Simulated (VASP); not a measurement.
# Si (Fd-3m) in VASP: further runs

Si is run at these levels: PBE; tasks: relaxation of cell and atoms, single point.

Everything below comes from runs of VASP 6.6.1. Logs are shortened: lines on timing, memory, paths and dates and some standing lists are left out, and cuts for length are marked.

**1. The cell of the first run**

It takes space group Fd-3m (No. 227, cubic). The conventional cell has a = 5.470 Å, b = 5.470 Å, c = 5.470 Å, α = 90.00°, β = 90.00°, γ = 90.00°. Within 3.1 Å of Si (site symmetry -43m) lie 4 Si at 2.37 Å.

**2. Relaxation of cell and atoms, PBE**

Contents of INCAR:

```
PREC     = Accurate       # precision mode
ENCUT    = 500            # plane-wave cutoff, eV
EDIFF    = 1E-7           # SCF threshold, eV
ISMEAR   = 0              # smearing method
SIGMA    = 0.01           # smearing width, eV
LREAL    = F              # projectors in reciprocal space
LASPH    = T              # aspherical terms in the spheres
NELM     = 120            # most SCF steps
ALGO     = Normal         # electronic algorithm
ISIF     = 3              # what is computed and relaxed
LWAVE    = F              # write WAVECAR
LCHARG   = F              # write CHGCAR
GGA      = PE             # functional
IBRION   = 2              # ionic algorithm
NSW      = 80             # ionic steps
EDIFFG   = -0.001         # ionic threshold
GGA_COMPAT= F            
NELMIN   = 4
```

Contents of KPOINTS:

```
regular mesh
0
Gamma
  12 12 12
```

Contents of POSCAR:

```
Si
1.0
    0.0000000000      2.7351079786      2.7351079786
    2.7351079786      0.0000000000      2.7351079786
    2.7351079786      2.7351079786      0.0000000000
Si
2
Direct
    0.7500000000      0.7500000000      0.7500000000
    0.5000000000      0.5000000000      0.5000000000
```

Potentials or basis: VASP PAW PBE potentials, release 64 (Si).

On the command line:

```bash
> cat potpaw_PBE.64/Si/POTCAR > POTCAR
> mpirun -np 1 vasp_std > vasp.out
```

OUTCAR:

```text
PREC = Accurate
   ENCUT = 500
   EDIFF = 1E-7
   ISMEAR = 0
   LREAL = F
   LASPH = T
   NELM = 120
   ISIF = 3
   GGA = PE
   IBRION = 2
   NSW = 80
   EDIFFG = -0.001
   NELMIN = 4

 ion  position               nearest neighbor table
   1  0.750  0.750  0.750-   2 2.37   2 2.37   2 2.37   2 2.37
   2  0.500  0.500  0.500-   1 2.37   1 2.37   1 2.37   1 2.37

  LATTYP: Found a face centered cubic cell.
 ALAT       =     5.4702159572

  Lattice vectors:

 A1 = (   0.0000000000,   2.7351079786,   2.7351079786)
 A2 = (   2.7351079786,   0.0000000000,   2.7351079786)
 A3 = (   2.7351079786,   2.7351079786,   0.0000000000)

Analysis of symmetry for initial positions (statically):
=====================================================================
 Subroutine PRICEL returns:
 Original cell was already a primitive cell.

 Routine SETGRP: Setting up the symmetry group for a
 face centered cubic supercell.

 Subroutine GETGRP returns: Found 48 space group operations
 (whereof 24 operations were pure point group operations)
 out of a pool of 48 trial point group operations.

The static configuration has the point symmetry T_d .
 The point group associated with its full space group is O_h .

Analysis of symmetry for dynamics (positions and initial velocities):
=====================================================================
 Subroutine PRICEL returns:
 Original cell was already a primitive cell.

 Routine SETGRP: Setting up the symmetry group for a
 face centered cubic supercell.

 Subroutine GETGRP returns: Found 48 space group operations
 (whereof 24 operations were pure point group operations)
 out of a pool of 48 trial point group operations.

The dynamic configuration has the point symmetry T_d .
 The point group associated with its full space group is O_h .

 Subroutine INISYM returns: Found 48 space group operations
 (whereof 24 operations are pure point group operations),
 and found     1 'primitive' translations

----------------------------------------------------------------------------------------

                                     Primitive cell

  volume of cell :      40.9217

  direct lattice vectors                    reciprocal lattice vectors
     0.000000000  2.735107979  2.735107979    -0.182808139  0.182808139  0.182808139
     2.735107979  0.000000000  2.735107979     0.182808139 -0.182808139  0.182808139
     2.735107979  2.735107979  0.000000000     0.182808139  0.182808139 -0.182808139

  length of vectors
     3.868026798  3.868026798  3.868026798     0.316632985  0.316632985  0.316632985

  position of ions in fractional coordinates (direct lattice)
     0.750000000  0.750000000  0.750000000
     0.500000000  0.500000000  0.500000000

  ion indices of the primitive-cell ions
   primitive index   ion index
                 1           1
                 2           2

----------------------------------------------------------------------------------------

 KPOINTS: regular mesh

Automatic generation of k-mesh.
 Grid dimensions read from file:
 generate k-points for:   12   12   12

 Generating k-lattice:

  Cartesian coordinates                     Fractional coordinates (reciprocal lattice)
    -0.015234012  0.015234012  0.015234012     0.083333333  0.000000000  0.000000000
     0.015234012 -0.015234012  0.015234012     0.000000000  0.083333333  0.000000000
     0.015234012  0.015234012 -0.015234012     0.000000000  0.000000000  0.083333333

  Length of vectors
     0.026386082  0.026386082  0.026386082

  Shift w.r.t. Gamma in fractional coordinates (k-lattice)
     0.000000000  0.000000000  0.000000000

 Subroutine IBZKPT returns following result:
 ===========================================

 Found     72 irreducible k-points:

 Following reciprocal coordinates:
            Coordinates               Weight
  0.000000  0.000000  0.000000      1.000000
  0.083333  0.000000  0.000000      8.000000
  0.166667  0.000000  0.000000      8.000000
  0.250000  0.000000  0.000000      8.000000
  0.333333  0.000000  0.000000      8.000000
  0.416667  0.000000  0.000000      8.000000
[... 16 lines left out ...]
  0.500000  0.166667  0.000000     24.000000
 -0.416667  0.166667  0.000000     24.000000
 [... further k-points ...]
   k-points           NKPTS =     72   k-points in BZ     NKDIM =     72   number of bands    NBANDS=      8
   number of dos      NEDOS =    301   number of ions     NIONS =      2
   total plane-waves  NPLWV =  21952
   dimension x,y,z NGX =    28 NGY =   28 NGZ =   28
   dimension x,y,z NGXF=    56 NGYF=   56 NGZF=   56
   ions per type =               2
   NGX,Y,Z   is equivalent  to a cutoff of  12.03, 12.03, 12.03 a.u.
   NGXF,Y,Z  is equivalent  to a cutoff of  24.07, 24.07, 24.07 a.u.
 SYSTEM =  unknown system
   PREC   = accura    normal or accurate (medium, high low for compatibility)
   ISTART =      0    job   : 0-new  1-cont  2-samecut
   ICHARG =      2    charge: 1-file 2-atom 10-const
   ISPIN  =      1    spin polarized calculation?
   LNONCOLLINEAR =      F non collinear calculations
   LSORBIT =      F    spin-orbit coupling
   LASPH  =      T    aspherical Exc in radial PAW
   ENCUT  =  500.0 eV  36.75 Ry    6.06 a.u.   7.05  7.05  7.05*2*pi/ulx,y,z
   NELM   =    120;   NELMIN=  4; NELMDL= -5     # of ELM steps
   EDIFF  = 0.1E-06   stopping-criterion for ELM
   LREAL  =      F    real-space projection
   EDIFFG = -.1E-02   stopping-criterion for IOM
   NSW    =     80    number of steps for IOM
   IBRION =      2    ionic relax: 0-MD 1-quasi-New 2-CG
   NFREE  =      1    steps in history (QN), initial steepest desc. (CG)
   ISIF   =      3    stress and relaxation
   ISYM   =      2    0-nonsym 1-usesym 2-fastsym
   POTIM  = 0.5000    time-step for ionic-motion
   TEBEG  =    0.0;   TEEND  =   0.0 temperature during run
   PSTRESS=    0.0 pullay stress
   NELECT =       8.0000    total number of electrons
   NUPDOWN=      -1.0000    fix difference up-down
   EMIN   =  10.00;   EMAX   =-10.00  energy-range for DOS
   EFERMI =   0.00;   METHOD = LEGACY
   ISMEAR =     0;   SIGMA  =   0.01  broadening in eV -4-tet -1-fermi 0-gaus
   EFERMI_NEDOS =   21; number of points for ismear=-14 and -15
   IALGO  =     38    algorithm
   IMIX   =      4    mixing-type and parameters
     AMIX     =   0.40;   BMIX     =  1.00
     AMIX_MAG =   1.60;   BMIX_MAG =  1.00
  volume/ion in A,a.u.               =      20.46       138.08
  Fermi-wavevector in a.u.,A,eV,Ry     =   0.950139  1.795502 12.282844  0.902764
  Thomas-Fermi vector in A             =   2.078487
   LORBIT       =      0    0 simple, 1 ext, 2 COOP (PROOUT), +10 PAW based schemes
   GGA     = PE    functional components
   LHFCALC =     F    Hartree Fock is set to
   AEXX    =    0.0000 exact exchange contribution
   IVDW    =     0    specifies the selected vdW correction
   LEPSILON=     F    determine dielectric tensor
   LRPA    =     F    only Hartree local field effects (RPA)
 conjugate gradient relaxation of ions
 non-spin polarized calculation
 Gauss-broadening in eV      SIGMA  =   0.01
  energy-cutoff  :      500.00
  volume of cell :       40.92
 maximum number of plane-waves:      1056
   NGX = 15   NGY = 15   NGZ = 15

--------------------------------------- Ionic step        1  -------------------------------------------

 number of electron       8.0000000 magnetization

 Free energy of the ion-electron system (eV)
  ---------------------------------------------------
  ext. energy  EPLUGINS =         0.00000000
  ---------------------------------------------------
  free energy    TOTEN  =       -10.84975748 eV

  energy without entropy =      -10.84975748  energy(sigma->0) =      -10.84975748

------------------------ aborting loop because EDIFF is reached ----------------------------------------

  FORCE on cell =-STRESS in cart. coord.  units (eV):
  Direction    XX          YY          ZZ          XY          YZ          ZX
  --------------------------------------------------------------------------------------
  -------------------------------------------------------------------------------------
  Total       -0.0205061     -0.0205061     -0.0205061      0.0000000      0.0000000     -0.0000000
  in kB       -0.8028597     -0.8028597     -0.8028597      0.0000000      0.0000000     -0.0000000
  external PRESSURE =      -0.8028597 kB  Pullay stress =       0.0000000 kB
[... 57 lines left out ...]
  energy  without entropy=      -10.8497643568  energy(sigma->0) =      -10.84976436

--------------------------------------- Ionic step        3  -------------------------------------------

 number of electron       8.0000000 magnetization

 Free energy of the ion-electron system (eV)
  ---------------------------------------------------
  ext. energy  EPLUGINS =         0.00000000
  ---------------------------------------------------
  free energy    TOTEN  =       -10.84976796 eV

  energy without entropy =      -10.84976796  energy(sigma->0) =      -10.84976796

 E-fermi :   5.7204     XC(G=0):  -9.3279

 val. band max:        5.6173319524   @ k =   0.0000   0.0000   0.0000
 cond. band min:       6.2274152613   @ k =   0.4167   0.4167   0.0000
 fundamental gap:      0.6100833089
 Fermi energy:         5.7203759340

 k-point     1 :       0.0000    0.0000    0.0000
  band No.  band energies     occupation
      1      -6.1983      2.00000
      2       5.6173      2.00000
      3       5.6173      2.00000
      4       5.6173      2.00000
      5       8.1744      0.00000
      6       8.1744      0.00000
      7       8.1744      0.00000
      8       8.7529      0.00000
[... 243 lines left out ...]
 k-point    24 :      -0.4167    0.1667    0.0000
  band No.  band energies     occupation
      1      -3.6491      2.00000
      2      -1.0619      2.00000
      3       2.6775      2.00000
      4       4.0560      2.00000
      5       7.7928      0.00000
      6       9.6390      0.00000
      7      10.0001      0.00000
      8      13.5149      0.00000

 [... further k-points ...]
[... 5 lines left out ...]
  --------------------------------------------------------------------------------------
  -------------------------------------------------------------------------------------
  Total        0.0013494      0.0013494      0.0013494     -0.0000000     -0.0000000     -0.0000000
  in kB        0.0528844      0.0528844      0.0528844     -0.0000000     -0.0000000     -0.0000000
  external PRESSURE =       0.0528844 kB  Pullay stress =       0.0000000 kB
[... 17 lines left out ...]
  FREE ENERGIE OF THE ION-ELECTRON SYSTEM (eV)
  ---------------------------------------------------
  free  energy   TOTEN  =       -10.8497679621 eV

  energy  without entropy=      -10.8497679621  energy(sigma->0) =      -10.84976796

 reached required accuracy - stopping structural energy minimisation
```

Run time: 33 s. Hardware: 1 thread of Intel Xeon 8481C, shared host; peak memory 0.15 GiB.

What came out:

```yaml
Free_energy: -10.8498 eV
Relaxed_volume: 20.44 Å³/atom
Relaxed_cell: a = 3.867 Å, b = 3.867 Å, c = 3.867 Å, α = 60.00°, β = 60.00°, γ = 60.00°
Space_group_after_relaxing_to_0.1_Å: Fd-3m (No. 227)
Energy_gained_by_relaxing: 0.0 meV/atom
Ionic_steps: 3
Pressure_after_relaxing: 0.0 GPa
Band_gap_on_the_k_mesh: 0.61 eV (least direct gap 2.56 eV)
```

Final structure:
```xyz
2
Lattice="0.0000 2.7342 2.7342 2.7342 0.0000 2.7342 2.7342 2.7342 0.0000" Properties=species:S:1:pos:R:3 pbc="T T T"
Si    4.1013    4.1013    4.1013
Si    2.7342    2.7342    2.7342
```

Levels at points of the mesh, in eV from the valence-band top:
```tsv
k point	band 1	band 2	band 3	band 4	band 5	band 6	band 7	band 8
(0.00, 0.00, 0.00)	-11.82	0.00	0.00	0.00	2.56	2.56	2.56	3.14
(0.50, 0.00, 0.00)	-9.54	-6.87	-1.18	-1.18	1.47	3.35	3.35	7.70
(0.50, 0.50, 0.00)	-7.75	-7.75	-2.79	-2.79	0.75	0.75	9.94	9.94
```

A k mesh can miss the band edges.

**3. Single point, PBE**

Contents of INCAR:

```
PREC = Accurate
ENCUT = 500
EDIFF = 1E-6
ISMEAR = 0
SIGMA = 0.01
LREAL = False
LASPH = True
NELM = 120
ALGO = Normal
ISIF = 2
LWAVE = False
LCHARG = False
GGA = PE
NBANDS = 11
GGA_COMPAT = False
```

Contents of KPOINTS:

```
Automatic mesh
0
Gamma
  12 12 12
```

POSCAR is that of step 2.

Potentials or basis: VASP PAW PBE potentials, release 64 (Si).

On the command line:

```bash
> cat potpaw_PBE.64/Si/POTCAR > POTCAR
> mpirun -np 1 vasp_std > vasp.out
```

OUTCAR:

```text
PREC = Accurate
   ENCUT = 500
   EDIFF = 1E-6
   ISMEAR = 0
   LREAL = False
   LASPH = True
   NELM = 120
   ISIF = 2
   GGA = PE

 ion  position               nearest neighbor table
   1  0.750  0.750  0.750-   2 2.37   2 2.37   2 2.37   2 2.37
   2  0.500  0.500  0.500-   1 2.37   1 2.37   1 2.37   1 2.37

  LATTYP: Found a face centered cubic cell.
 ALAT       =     5.4702159572

  Lattice vectors:

 A1 = (   0.0000000000,   2.7351079786,   2.7351079786)
 A2 = (   2.7351079786,   0.0000000000,   2.7351079786)
 A3 = (   2.7351079786,   2.7351079786,   0.0000000000)

Analysis of symmetry for initial positions (statically):
=====================================================================
 Subroutine PRICEL returns:
 Original cell was already a primitive cell.

 Routine SETGRP: Setting up the symmetry group for a
 face centered cubic supercell.

 Subroutine GETGRP returns: Found 48 space group operations
 (whereof 24 operations were pure point group operations)
 out of a pool of 48 trial point group operations.

The static configuration has the point symmetry T_d .
[... 172 lines left out ...]
      1      -6.2015      2.00000
      2       5.6076      2.00000
      3       5.6076      2.00000
      4       5.6076      2.00000
      5       8.1644      0.00000
      6       8.1644      0.00000
      7       8.1644      0.00000
      8       8.7321      0.00000
      9      13.3166      0.00000
     10      13.3166      0.00000
     11      13.4816      0.00000
[... 309 lines left out ...]
 k-point    24 :      -0.4167    0.1667    0.0000
  band No.  band energies     occupation
      1      -3.6549      2.00000
      2      -1.0679      2.00000
      3       2.6700      2.00000
      4       4.0476      2.00000
      5       7.7823      0.00000
      6       9.6270      0.00000
      7       9.9898      0.00000
      8      13.5013      0.00000
      9      14.0664      0.00000
     10      14.3404      0.00000
     11      16.6729      0.00000

 [... further k-points ...]

------------------------ aborting loop because EDIFF is reached ----------------------------------------

  FORCE on cell =-STRESS in cart. coord.  units (eV):
  Direction    XX          YY          ZZ          XY          YZ          ZX
  --------------------------------------------------------------------------------------
  -------------------------------------------------------------------------------------
  Total       -0.0193053     -0.0193053     -0.0193053      0.0000000      0.0000000     -0.0000000
  in kB       -0.7558481     -0.7558481     -0.7558481      0.0000000      0.0000000     -0.0000000
  external PRESSURE =      -0.7558481 kB  Pullay stress =       0.0000000 kB

 VOLUME and BASIS-vectors are now :
 -----------------------------------------------------------------------------
  energy-cutoff  :      500.00
  volume of cell :       40.92
      direct lattice vectors                 reciprocal lattice vectors
     0.000000000  2.735107979  2.735107979    -0.182808139  0.182808139  0.182808139
     2.735107979  0.000000000  2.735107979     0.182808139 -0.182808139  0.182808139
     2.735107979  2.735107979  0.000000000     0.182808139  0.182808139 -0.182808139

 POSITION                                       TOTAL-FORCE (eV/Angst)
 -----------------------------------------------------------------------------------
      4.10266      4.10266      4.10266        -0.000000     -0.000000     -0.000000
      2.73511      2.73511      2.73511         0.000000      0.000000      0.000000
 -----------------------------------------------------------------------------------
    total drift:                                0.000000      0.000000     -0.000000

  FREE ENERGIE OF THE ION-ELECTRON SYSTEM (eV)
  ---------------------------------------------------
  free  energy   TOTEN  =       -10.8497572802 eV

  energy  without entropy=      -10.8497572802  energy(sigma->0) =      -10.84975728
```

OSZICAR:

```text
N       E                     dE             d eps       ncg     rms          rms(c)
DAV:   1     0.812826010311E+01    0.81283E+01   -0.32573E+03  1584   0.573E+02
DAV:   2    -0.104377859858E+02   -0.18566E+02   -0.17876E+02  2098   0.842E+01
DAV:   3    -0.110125806880E+02   -0.57479E+00   -0.57357E+00  2051   0.131E+01
DAV:   4    -0.110173245684E+02   -0.47439E-02   -0.47431E-02  1886   0.148E+00
DAV:   5    -0.110173729475E+02   -0.48379E-04   -0.48379E-04  2007   0.139E-01    0.474E+00
DAV:   6    -0.109018317794E+02    0.11554E+00   -0.64627E-02  1799   0.104E+00    0.289E+00
DAV:   7    -0.108482467830E+02    0.53585E-01   -0.12689E-01  1783   0.158E+00    0.166E-01
DAV:   8    -0.108495197923E+02   -0.12730E-02   -0.57381E-03  1817   0.405E-01    0.793E-02
DAV:   9    -0.108497321093E+02   -0.21232E-03   -0.20547E-04  1968   0.867E-02    0.582E-02
DAV:  10    -0.108497566301E+02   -0.24521E-04   -0.21174E-05  1909   0.265E-02    0.524E-03
DAV:  11    -0.108497572802E+02   -0.65015E-06   -0.20319E-06  1938   0.739E-03
   1 F= -.10849757E+02 E0= -.10849757E+02  d E =-.834846E-32
```

stdout:

```text
POSCAR found type information on POSCAR Si
 POSCAR found :  1 types and       2 ions
 scaLAPACK will be used
 LDA part: xc-table for (Slater+PW92), standard interpolation
 POSCAR, INCAR and KPOINTS ok, starting setup
 FFT: planning ... GRIDC
 FFT: planning ... GRID_SOFT
 FFT: planning ... GRID
 WAVECAR not read
 entering main loop
```

Wall time 29 s (1 thread of Intel Xeon 8481C, shared host); peak memory 0.16 GiB.

What came out:

```yaml
Free_energy: -10.8498 eV
Pressure: -0.1 GPa
Band_gap_on_the_k_mesh: 0.61 eV (least direct gap 2.56 eV)
```
